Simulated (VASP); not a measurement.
# P (P2/m) in VASP: single point with RPBE

Aim: the single point of P with RPBE.

Program: VASP 6.6.1. These are calculated values, not measurements. Logs are shortened: lines on timing, memory, paths and dates and some standing lists are left out, and cuts for length are marked.

## (1) The cell of the first run

It takes space group P2/m (No. 10, monoclinic). The conventional cell has a = 4.276 Å, b = 4.273 Å, c = 4.381 Å, α = 90.00°, β = 94.30°, γ = 90.00°. Within 5.6 Å of P (site symmetry 2/m) lie 6 P at 4.27 to 4.38 Å.

## (2) Single point, RPBE

Contents of INCAR:

```
SYSTEM = P
ALGO = Normal
EDIFF = 1E-6
ENCUT = 500
GGA = RP
GGA_COMPAT = .False.
ISIF = 2
ISMEAR = 0
LASPH = .True.
LCHARG = .False.
LREAL = .False.
LWAVE = .False.
NBANDS = 8
NELM = 120
PREC = Accurate
SIGMA = 0.15
```

Contents of KPOINTS:

```
k-points
0
Gamma
  12 12 12
  0 0 0
```

Contents of POSCAR:

```
P
1.0
    4.2729048574      0.0000000000      0.1602339322
    0.0000000000      4.2729048574      0.0000000000
    0.1641750000      0.0000000000      4.3780000000
P
1
Direct
    0.0000000000      0.0000000000      0.0000000000
```

Potentials or basis: VASP PAW PBE potentials, release 64 (P).

On the command line:

```
$ cat potpaw_PBE.64/P/POTCAR > POTCAR
$ mpirun -np 1 vasp_std > vasp.out
```

OUTCAR:

```text
SYSTEM = P
   EDIFF = 1E-6
   ENCUT = 500
   GGA = RP
   ISIF = 2
   ISMEAR = 0
   LASPH = .True.
   LREAL = .False.
   NELM = 120
   PREC = Accurate

 ion  position               nearest neighbor table
   1  0.000  0.000  0.000-

  LATTYP: Found a simple monoclinic cell.
 ALAT       =     4.2759081881
 B/A-ratio  =     0.9992976157
 C/A-ratio  =     1.0245957132
 COS(beta)  =    -0.0748946794

  Lattice vectors:

 A1 = (   4.2729048574,   0.0000000000,   0.1602339322)
 A2 = (   0.0000000000,  -4.2729048574,   0.0000000000)
 A3 = (  -0.1641750000,   0.0000000000,  -4.3780000000)

Analysis of symmetry for initial positions (statically):
=====================================================================
 Subroutine PRICEL returns:
 Original cell was already a primitive cell.

 Routine SETGRP: Setting up the symmetry group for a
 simple monoclinic supercell.

 Subroutine GETGRP returns: Found  4 space group operations
 (whereof  4 operations were pure point group operations)
 out of a pool of  4 trial point group operations.

The static configuration has the point symmetry C_2h.

Analysis of symmetry for dynamics (positions and initial velocities):
=====================================================================
 Subroutine PRICEL returns:
 Original cell was already a primitive cell.

 Routine SETGRP: Setting up the symmetry group for a
 simple monoclinic supercell.

 Subroutine GETGRP returns: Found  4 space group operations
 (whereof  4 operations were pure point group operations)
 out of a pool of  4 trial point group operations.

The dynamic configuration has the point symmetry C_2h.

 Subroutine INISYM returns: Found  4 space group operations
 (whereof  4 operations are pure point group operations),
 and found     1 'primitive' translations

----------------------------------------------------------------------------------------

                                     Primitive cell

  volume of cell :      79.8199

  direct lattice vectors                    reciprocal lattice vectors
     4.272904857  0.000000000  0.160233932     0.234362398  0.000000000 -0.008788590
     0.000000000  4.272904857  0.000000000     0.000000000  0.234032826  0.000000000
     0.164175000  0.000000000  4.378000000    -0.008577617  0.000000000  0.228736462

  length of vectors
     4.275908188  4.272904857  4.381077200     0.234527127  0.234032826  0.228897236

  position of ions in fractional coordinates (direct lattice)
     0.000000000  0.000000000  0.000000000

  ion indices of the primitive-cell ions
   primitive index   ion index
                 1           1

----------------------------------------------------------------------------------------

 KPOINTS: k-points

Automatic generation of k-mesh.
 Grid dimensions read from file:
 generate k-points for:   12   12   12

 Generating k-lattice:

  Cartesian coordinates                     Fractional coordinates (reciprocal lattice)
     0.019530200  0.000000000 -0.000732382     0.083333333  0.000000000 -0.000000000
     0.000000000  0.019502736  0.000000000     0.000000000  0.083333333  0.000000000
    -0.000714801  0.000000000  0.019061372    -0.000000000  0.000000000  0.083333333

  Length of vectors
     0.019543927  0.019502736  0.019074770

  Shift w.r.t. Gamma in fractional coordinates (k-lattice)
     0.000000000  0.000000000  0.000000000

 Subroutine IBZKPT returns following result:
 ===========================================

 Found    518 irreducible k-points:

 Following reciprocal coordinates:
            Coordinates               Weight
  0.000000  0.000000  0.000000      1.000000
  0.083333  0.000000  0.000000      2.000000
  0.166667  0.000000  0.000000      2.000000
  0.250000  0.000000  0.000000      2.000000
  0.333333  0.000000  0.000000      2.000000
  0.416667  0.000000  0.000000      2.000000
[... 16 lines left out ...]
  0.083333  0.250000  0.000000      4.000000
  0.166667  0.250000  0.000000      4.000000
 [... further k-points ...]
   k-points           NKPTS =    518   k-points in BZ     NKDIM =    518   number of bands    NBANDS=      8
   number of dos      NEDOS =    301   number of ions     NIONS =      1
   total plane-waves  NPLWV =  32768
   dimension x,y,z NGX =    32 NGY =   32 NGZ =   32
   dimension x,y,z NGXF=    64 NGYF=   64 NGZF=   64
   ions per type =               1
   NGX,Y,Z   is equivalent  to a cutoff of  12.44, 12.45, 12.14 a.u.
   NGXF,Y,Z  is equivalent  to a cutoff of  24.88, 24.90, 24.29 a.u.
 SYSTEM =  P
   PREC   = accura    normal or accurate (medium, high low for compatibility)
   ISTART =      0    job   : 0-new  1-cont  2-samecut
   ICHARG =      2    charge: 1-file 2-atom 10-const
   ISPIN  =      1    spin polarized calculation?
   LNONCOLLINEAR =      F non collinear calculations
   LSORBIT =      F    spin-orbit coupling
   LASPH  =      T    aspherical Exc in radial PAW
   ENCUT  =  500.0 eV  36.75 Ry    6.06 a.u.   7.80  7.79  7.99*2*pi/ulx,y,z
   NELM   =    120;   NELMIN=  2; NELMDL= -5     # of ELM steps
   EDIFF  = 0.1E-05   stopping-criterion for ELM
   LREAL  =      F    real-space projection
   EDIFFG = 0.1E-04   stopping-criterion for IOM
   NSW    =      0    number of steps for IOM
   IBRION =     -1    ionic relax: 0-MD 1-quasi-New 2-CG
   NFREE  =      0    steps in history (QN), initial steepest desc. (CG)
   ISIF   =      2    stress and relaxation
   ISYM   =      2    0-nonsym 1-usesym 2-fastsym
   POTIM  = 0.5000    time-step for ionic-motion
   TEBEG  =    0.0;   TEEND  =   0.0 temperature during run
   PSTRESS=    0.0 pullay stress
   NELECT =       5.0000    total number of electrons
   NUPDOWN=      -1.0000    fix difference up-down
   EMIN   =  10.00;   EMAX   =-10.00  energy-range for DOS
   EFERMI =   0.00;   METHOD = LEGACY
   ISMEAR =     0;   SIGMA  =   0.15  broadening in eV -4-tet -1-fermi 0-gaus
   EFERMI_NEDOS =   21; number of points for ismear=-14 and -15
   IALGO  =     38    algorithm
   IMIX   =      4    mixing-type and parameters
     AMIX     =   0.40;   BMIX     =  1.00
     AMIX_MAG =   1.60;   BMIX_MAG =  1.00
  volume/ion in A,a.u.               =      79.82       538.65
  Fermi-wavevector in a.u.,A,eV,Ry     =   0.650171  1.228646  5.751492  0.422723
  Thomas-Fermi vector in A             =   1.719364
   LORBIT       =      0    0 simple, 1 ext, 2 COOP (PROOUT), +10 PAW based schemes
   GGA     = RP    functional components
   LHFCALC =     F    Hartree Fock is set to
   AEXX    =    0.0000 exact exchange contribution
   IVDW    =     0    specifies the selected vdW correction
   LEPSILON=     F    determine dielectric tensor
   LRPA    =     F    only Hartree local field effects (RPA)
 non-spin polarized calculation
 Gauss-broadening in eV      SIGMA  =   0.15
  energy-cutoff  :      500.00
  volume of cell :       79.82
 maximum number of plane-waves:      2052
   NGX = 15   NGY = 15   NGZ = 15

 number of electron       4.9999998 magnetization

 Free energy of the ion-electron system (eV)
  ---------------------------------------------------
  ext. energy  EPLUGINS =         0.00000000
  ---------------------------------------------------
  free energy    TOTEN  =        -1.07453784 eV

  energy without entropy =       -1.03434812  energy(sigma->0) =       -1.05444298

 E-fermi :  -2.9503     XC(G=0):  -4.6869

 val. band max:       -2.9504093101   @ k =   0.4167   0.0000   0.2500
 cond. band min:      -2.9480093602   @ k =   0.2500   0.1667   0.2500
 fundamental gap:      0.0023999499
 Fermi energy:        -2.9502906095

 k-point     1 :       0.0000    0.0000    0.0000
  band No.  band energies     occupation
      1     -11.7096      2.00000
      2      -2.5357      0.00009
      3      -2.4197      0.00000
      4      -2.4093      0.00000
      5       2.0211      0.00000
      6       4.6923      0.00000
      7       4.7528      0.00000
      8       8.9040      0.00000

 k-point     2 :       0.0833    0.0000    0.0000
  band No.  band energies     occupation
      1     -11.6990      2.00000
      2      -2.5593      0.00023
      3      -2.4908      0.00001
      4      -2.4107      0.00000
      5       2.1351      0.00000
      6       4.7309      0.00000
      7       4.8628      0.00000
      8       8.5101      0.00000

 k-point     3 :       0.1667    0.0000    0.0000
  band No.  band energies     occupation
      1     -11.6697      2.00000
      2      -2.8201      0.21980
      3      -2.4898      0.00001
      4      -2.3859      0.00000
      5       2.4263      0.00000
      6       4.8315      0.00000
      7       5.1502      0.00000
      8       7.9246      0.00000

 k-point     4 :       0.2500    0.0000    0.0000
  band No.  band energies     occupation
      1     -11.6288      2.00000
      2      -3.1596      1.95156
      3      -2.4579      0.00000
      4      -2.3514      0.00000
      5       2.8083      0.00000
      6       4.9786      0.00000
      7       5.4173      0.00000
      8       7.4398      0.00000

 k-point     5 :       0.3333    0.0000    0.0000
  band No.  band energies     occupation
      1     -11.5868      2.00000
      2      -3.4629      2.00000
      3      -2.4240      0.00000
      4      -2.3162      0.00000
      5       3.2260      0.00000
      6       5.1396      0.00000
      7       5.4000      0.00000
      8       7.0760      0.00000
[... 177 lines left out ...]
 k-point    22 :       0.0000    0.2500    0.0000
  band No.  band energies     occupation
      1     -11.6288      2.00000
      2      -3.1597      1.95170
      3      -2.4642      0.00000
      4      -2.3417      0.00000
      5       2.8036      0.00000
      6       5.0057      0.00000
      7       5.4237      0.00000
      8       7.4461      0.00000

 k-point    23 :       0.0833    0.2500    0.0000
  band No.  band energies     occupation
      1     -11.6186      2.00000
      2      -3.1464      1.93550
      3      -2.4833      0.00001
      4      -2.4187      0.00000
      5       2.9058      0.00000
      6       5.0855      0.00000
      7       5.4630      0.00000
      8       7.3555      0.00000

 k-point    24 :       0.1667    0.2500    0.0000
  band No.  band energies     occupation
      1     -11.5903      2.00000
      2      -3.1106      1.86928
      3      -2.7209      0.03053
      4      -2.4204      0.00000
      5       3.1561      0.00000
      6       5.1649      0.00000
      7       5.6908      0.00000
      8       6.8937      0.00000

 [... further k-points ...]

------------------------ aborting loop because EDIFF is reached ----------------------------------------

  FORCE on cell =-STRESS in cart. coord.  units (eV):
  Direction    XX          YY          ZZ          XY          YZ          ZX
  --------------------------------------------------------------------------------------
  -------------------------------------------------------------------------------------
  Total       -1.6580304     -1.6663902     -1.4746069      0.0000000      0.0000000     -0.1310101
  in kB      -33.2806677    -33.4484696    -29.5989160      0.0000000      0.0000000     -2.6296894
  external PRESSURE =     -32.1093511 kB  Pullay stress =       0.0000000 kB

 VOLUME and BASIS-vectors are now :
 -----------------------------------------------------------------------------
  energy-cutoff  :      500.00
  volume of cell :       79.82
      direct lattice vectors                 reciprocal lattice vectors
     4.272904857  0.000000000  0.160233932     0.234362398  0.000000000 -0.008788590
     0.000000000  4.272904857  0.000000000     0.000000000  0.234032826  0.000000000
     0.164175000  0.000000000  4.378000000    -0.008577617  0.000000000  0.228736462

 POSITION                                       TOTAL-FORCE (eV/Angst)
 -----------------------------------------------------------------------------------
      0.00000      0.00000      0.00000         0.000000      0.000000      0.000000
 -----------------------------------------------------------------------------------
    total drift:                                0.000000     -0.000000      0.000000

  FREE ENERGIE OF THE ION-ELECTRON SYSTEM (eV)
  ---------------------------------------------------
  free  energy   TOTEN  =        -1.0745378392 eV

  energy  without entropy=       -1.0343481156  energy(sigma->0) =       -1.05444298
```

It took 1.9 min on 1 thread of Intel Xeon 8481C, shared host; peak memory 0.37 GiB.

Results:

```
Free energy            : -1.0745 eV
Pressure               : -3.2 GPa
Band gap on the k mesh : zero (an odd number of electrons rules out a gap without spin polarisation)
```

Levels at points of the mesh, in eV from the Fermi level:
```
           k point  band 1  band 2  band 3  band 4  band 5
(0.00, 0.00, 0.00)   -8.76    0.41    0.53    0.54    4.97
(0.50, 0.00, 0.00)   -8.59   -0.79    0.56    0.67    6.78
(0.00, 0.50, 0.00)   -8.59   -0.79    0.56    0.68    6.79
(0.50, 0.50, 0.00)   -8.44   -0.51   -0.51    0.69    6.15
(0.00, 0.00, 0.50)   -8.62   -0.74    0.64    0.65    6.76
(0.50, 0.00, 0.50)   -8.47   -0.58   -0.43    0.77    6.13
(0.00, 0.50, 0.50)   -8.47   -0.55   -0.46    0.77    6.13
(0.50, 0.50, 0.50)   -8.32   -0.34   -0.32   -0.20    6.99
```

Caveat: the cell stands under tension; the nearest neighbours stand farther apart than a usual bond; the PAW data sets were made with another functional, which shifts forces and pressure a little; an odd number of electrons without spin polarisation forces a metal; a magnetic or distorted state may lie lower.
